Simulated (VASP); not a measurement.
A run of VASP 6.6.1:

Contents of INCAR:

```
PREC = Accurate
ENCUT = 400
EDIFF = 1E-6
ISMEAR = 0
SIGMA = 0.05
LREAL = False
LASPH = True
NELM = 120
ALGO = Normal
ISIF = 2
LWAVE = False
LCHARG = False
LDIPOL = True
IDIPOL = 3
DIPOL = 0.5 0.5 0.255
GGA = PE
IVDW = 12
NBANDS = 19
GGA_COMPAT = False
NELMDL = -8
```

The input KPOINTS:

```
Automatic mesh
0
Gamma
  9 9 1
```

File POSCAR:

```
TiS2
1.0
    3.3063497115      0.0000000000      0.0000000000
   -1.6531748558      2.8633828439      0.0000000000
    0.0000000000      0.0000000000     23.5434108445
Ti S
1 2
Direct
    0.0000000000      0.0000000000      0.2553093411
    0.3333333333      0.6666666667      0.3194824009
    0.3333333333      0.6666666667      0.1911362814
```

Potentials or basis: VASP PAW PBE potentials, release 64 (Ti_sv, S).

Command:

```sh
$ cat potpaw_PBE.64/Ti_sv/POTCAR potpaw_PBE.64/S/POTCAR > POTCAR
$ mpirun -np 1 vasp_std > vasp.out
```

Hardware: 1 thread of Intel Xeon 8481C, with other jobs on the host.

**Question.** How long does it take, and how much memory?

**Answer.** It took 57 s on 1 thread of Intel Xeon 8481C (shared host), peak memory 0.29 GiB. Counts: scf iterations 26, k points 12.
